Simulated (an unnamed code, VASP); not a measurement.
# ZrO2: VASP beside the unnamed code

INCAR

```
SYSTEM = ZrO2
ALGO = Normal
EDIFF = 1E-6
ENCUT = 600
GGA = PS
GGA_COMPAT = .False.
ISIF = 2
ISMEAR = 0
LASPH = .True.
LCHARG = .False.
LREAL = .False.
LWAVE = .False.
NBANDS = 19
NELM = 120
PREC = Accurate
SIGMA = 0.02
```

File KPOINTS:

```
k-points
0
Gamma
  6 6 6
  0 0 0
```

Contents of POSCAR:

```
ZrO2
1.0
    0.0000000000      2.5983750000      2.4128494943
    2.5983750000      0.0000000000      2.4128494943
    2.5983750000      2.5983750000      0.0000000000
Zr O
1 2
Direct
    0.0000000000      0.0000000000      0.0000000000
    0.2500000000      0.2500000000      0.2500000000
    0.7500000000      0.7500000000      0.7500000000
```

Input for the unnamed code:

```yaml
crystal:
  lattice:
    - [0.0, 2.598375, 2.4128494943486025]
    - [2.598375, 0.0, 2.4128494943486025]
    - [2.598375, 2.598375, 0.0]
  atoms:
    - { symbol: Zr, position: [0.0, 0.0, 0.0] }
    - { symbol: O, position: [0.25, 0.25, 0.25] }
    - { symbol: O, position: [0.75, 0.75, 0.75] }
basis:
  ecutwfc: 476.19925930478996
kpoints:
  mp_grid:
    grid: [6, 6, 6]
hamiltonian:
  xc: pbesol
  pseudopotentials:
    kind: paw
scf:
  occupations:
    method: gaussian
    width: 0.02
output:
  stress: true
```

Alike in both runs: task single point; functional PBEsol; k mesh 6 × 6 × 6; occupations gaussian, width 0.02 eV; no spin polarisation.

```csv
,VASP,unnamed code
version,VASP 6.6.1,unnamed code
potentials or method,"VASP PAW PBE potentials, release 64 (Zr_sv, O), cutoff 600 eV","plane waves, PAW"
valence electrons in the cell,24,24
```

VASP gave:

```
pressure (GPa)                                                : -0.4
traceless stress, the component that is largest in VASP (GPa) : 21.75
```

Question: Which values does the unnamed code return?

Answer: Pressure (GPa): -0.6; traceless stress, the component that is largest in VASP (GPa): 21.77.

VASP's potentials were made for PBE, not for PBEsol.
